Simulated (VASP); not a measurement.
A run of VASP 6.6.1 is set up as follows.

Contents of INCAR:

```
ALGO = Normal ; EDIFF = 1E-6
ENCUT = 600 ; GGA = PE
GGA_COMPAT = False ; ISIF = 2
ISMEAR = 0 ; LASPH = True
LCHARG = True ; LELF = True
LMAXMIX = 6 ; LREAL = False
LVHAR = True ; LWAVE = False
NBANDS = 47 ; NELM = 200
PREC = Accurate ; SIGMA = 0.2
```

KPOINTS

```
k-points
0
Gamma
  4 3 3
```

POSCAR

```
DyY2O
1.0
    3.4153739447      0.0000000000      0.0000000000
    0.0000000000      6.2063230283      0.0000000000
    0.0000000000      0.0000000000      9.0499720296
Y Dy O
4 2 2
Direct
    0.0000000000      0.2481653991      0.3420998611
    0.5000000000      0.2518346009      0.6579001389
    0.5000000000      0.7481653991      0.6579001389
    0.0000000000      0.7518346009      0.3420998611
    0.5000000000      0.5000000000      0.0334699737
    0.0000000000      0.0000000000      0.9665300263
    0.0000000000      0.5000000000      0.5512268929
    0.5000000000      0.0000000000      0.4487731071
```

Potentials or basis: VASP PAW PBE potentials, release 64 (Y_sv, Dy_3, O), 4f in core.

Launch:

```console
$ cat potpaw_PBE.64/Y_sv/POTCAR potpaw_PBE.64/Dy_3/POTCAR potpaw_PBE.64/O/POTCAR > POTCAR
$ mpirun -np 1 vasp_std > vasp.out
```

Question: Estimate the pressure.

Answer: -0.3 GPa.

Question: Predict the largest force.

Answer: 0.073 eV/Å.

Question: Predict the band gap on the k mesh.

Answer: Zero (bands 37 and 38 overlap by 0.34 eV).

Stress tensor (GPa, compression positive):
```
-0.23  0.00  0.00
 0.00 -0.37  0.00
 0.00  0.00 -0.45
```

Caveat: the k points lie up to 0.46 Å⁻¹ apart; spin-orbit coupling is left out, which moves the levels of the heavy elements; the 4f electrons are frozen in the core, so they carry no moment and show no levels; the run has no spin polarisation. With open d or f shells a metallic result of PBE can be an artefact of self-interaction; +U or a hybrid may open a gap.

The PBE single point behind this (8 atoms in its input) needed 2 min (wall time) on one MPI rank of Intel Xeon Platinum 8488C (Sapphire Rapids). The host was shared, so the time is rough.
